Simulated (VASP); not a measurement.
A run of VASP 6.6.1 is set up as follows.

The input INCAR:

```
PREC     = Accurate       # precision mode
ENCUT    = 520            # plane-wave cutoff, eV
EDIFF    = 1E-7           # SCF threshold, eV
ISMEAR   = -1             # smearing method
SIGMA    = 0.02           # smearing width, eV
LREAL    = F              # projectors in reciprocal space
LASPH    = T              # aspherical terms in the spheres
NELM     = 80             # most SCF steps
ALGO     = Normal         # electronic algorithm
ISIF     = 2              # what is computed and relaxed
LWAVE    = F              # write WAVECAR
LCHARG   = F              # write CHGCAR
LDIPOL   = T            
IDIPOL   = 3            
DIPOL    = 0.5 0.5 0.295
GGA      = PE             # functional
NBANDS   = 18             # bands
```

KPOINTS

```
Automatic mesh
0
Gamma
  12 12 1
```

POSCAR

```
FeIBr
1.0
    3.6433715759      0.0000000000      0.0000000000
   -1.8216857879      3.1552523401      0.0000000000
    0.0000000000      0.0000000000     30.5051164816
Fe Br I
1 1 1
Direct
    0.3333333333      0.6666666667      0.2899643995
    0.6666666667      0.3333333333      0.3487852311
    0.6666666667      0.3333333333      0.2463477929
```

Potentials or basis: VASP PAW PBE potentials, release 64 (Fe, Br, I).

Command:

```bash
$ cat potpaw_PBE.64/Fe/POTCAR potpaw_PBE.64/Br/POTCAR potpaw_PBE.64/I/POTCAR > POTCAR
$ mpirun -np 1 vasp_std > vasp.out
```

**Question.** Predict the band gap on the k mesh.

**Answer.** 0.26 eV, direct.

**Question.** Estimate the largest force.

**Answer.** 0.007 eV/Å.

Forces on the atoms (eV/Å):
```
Fe   0.000  0.000  0.007
Br   0.000  0.000 -0.004
I    0.000  0.000 -0.003
```

Caveat: spin-orbit coupling is left out, which moves the levels of the heavy elements. Spin polarisation is off, so any magnetic state and its effect on volume and gap are missing.

Run time: the PBE single point behind this (3 atoms in its input) needed 5.9 min of wall time on one MPI rank of Intel Xeon Platinum 8488C (Sapphire Rapids). The host was shared with other jobs.
